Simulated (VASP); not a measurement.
ZnS, 8 atoms in the cell. Symmetry: P3m1, No. 156, trigonal system. Conventional cell: a = 3.845 Å, b = 3.845 Å, c = 6.305 Å, α = 90.00°, β = 90.00°, γ = 120.00°. Zn (site symmetry 3m) has 4 S at 2.23 to 2.32 Å within 2.9 Å. Zn (site symmetry 3m) has 4 S at 2.39 to 2.50 Å within 3.2 Å. S (site symmetry 3m) has 4 Zn at 2.23 to 2.39 Å within 2.9 Å. Within 3.1 Å of S (site symmetry 3m) lie 4 Zn at 2.32 to 2.50 Å.  This cell differs from its parent crystal: atoms displaced along a vibrational mode.

| Item | Value |
| --- | --- |
| Program | VASP 6.6.1 |
| Task | single point |
| Functional | PBE |
| Potentials or basis | VASP PAW PBE potentials, release 64 (Zn, S) |
| Cutoff | 520 eV |
| k mesh | 8 × 4 × 4 |
| Occupations | gaussian, width 0.05 eV |
| Spin | no spin polarisation |
| Dipole correction | no |
| Further INCAR settings | ALGO = Normal; EDIFF = 1e-06; NBANDS = 46 |

Potentials or basis: VASP PAW PBE potentials, release 64 (Zn, S).

Command:

```console
$ cat potpaw_PBE.64/Zn/POTCAR potpaw_PBE.64/S/POTCAR > POTCAR
$ mpirun -np 1 vasp_std > vasp.out
```

Hardware: 1 thread of Intel(R) Xeon(R) Platinum 8559C (Emerald Rapids), with other jobs on the host.

Estimate the wall time of this run.

Wall time 4.7 min on 1 thread of Intel(R) Xeon(R) Platinum 8559C (Emerald Rapids), with other jobs on the host, peak memory 0.42 GiB. Counts: scf iterations 15, k points 50.
